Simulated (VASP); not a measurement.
The system is Mg3Cd2Te5.

```
CELL_PARAMETERS angstrom
0.06923 -4.66151 -0.03504
4.61466 -0.06923 0.05332
-2.15406 2.48887 16.41199
ATOMIC_POSITIONS crystal
Mg 0.10007 0.09071 0.19537
Mg 0.49170 0.50510 0.99557
Mg 0.89862 0.89573 0.80577
Cd 0.69914 0.69027 0.39670
Cd 0.30727 0.31582 0.60599
Te 0.05517 0.56068 0.10067
Te 0.43844 0.95227 0.89904
Te 0.85206 0.35129 0.70498
Te 0.23624 0.74652 0.49938
Te 0.67129 0.14162 0.29654
```

```yaml
Program: VASP 6.6.1
Task: relaxation of cell and atoms
Functional: PBE
Potentials_or_basis: VASP PAW PBE potentials, release 64 (Mg, Cd, Te)
Cutoff: 600 eV
k_mesh: 4 × 4 × 4
Occupations: gaussian, width 0.1 eV
Spin: no spin polarisation
```

At the start: pressure 0.1 GPa; volume 35.31 Å³/atom.

Q: How do energy, volume and symmetry change on relaxing?

A: Over 16 steps the energy falls by 15.8 meV/atom and the volume is 35.24 Å³/atom (-0.2 %); space group P1 (No. 1, to 0.1 Å) before, I-4m2 (No. 119, to 0.1 Å).

Step by step:
```
step  energy change (eV)  largest force (eV/Å)  pressure (GPa)  volume (Å³)
   1              0.0000                0.5838            0.08       353.09
   2             -0.0998                0.3352           -0.12       353.93
   3             -0.1258                0.2633           -0.21       354.59
   4             -0.1465                0.1028            0.02       352.02
   5             -0.1486                0.1030            0.12       350.92
   6             -0.1520                0.0686           -0.01       352.38
   7             -0.1524                0.0573           -0.17       353.95
   8             -0.1526                0.0518           -0.12       353.36
   9             -0.1547                0.0434           -0.02       352.48
  10             -0.1550                0.0521            0.02       352.02
  11             -0.1558                0.0360            0.00       352.16
  12             -0.1561                0.0315           -0.02       352.39
  13             -0.1566                0.0325            0.00       352.24
  14             -0.1567                0.0479            0.01       352.09
  15             -0.1574                0.0294            0.00       352.21
  16             -0.1579                0.0202           -0.02       352.40
```

Final structure:
```xyz
10
Lattice="-0.0047 -4.6606 0.0029 4.6611 0.0052 -0.0013 -2.3336 2.3161 16.2215" Properties=species:S:1:pos:R:3 pbc="T T T"
Mg    0.0017   -0.0224    3.1926
Mg    2.3362   -2.3284    0.0026
Mg    2.3225   -2.3238   13.0326
Cd    2.3126   -2.3281    6.4449
Cd    0.0050   -0.0063    9.7733
Te    2.3306    0.0002    1.6003
Te    2.3317    0.0041   14.6274
Te   -0.0094   -2.3345   11.4453
Te    2.3325    0.0003    8.1055
Te   -0.0162   -2.3490    4.7788
```

Cost: the PBE cell relaxation behind this (10 atoms in its input) took 26 min on 4 MPI ranks of virtual AMD Turin. Command: `mpirun -np 4 vasp_std > vasp.out`. The host was shared, so the time is rough.
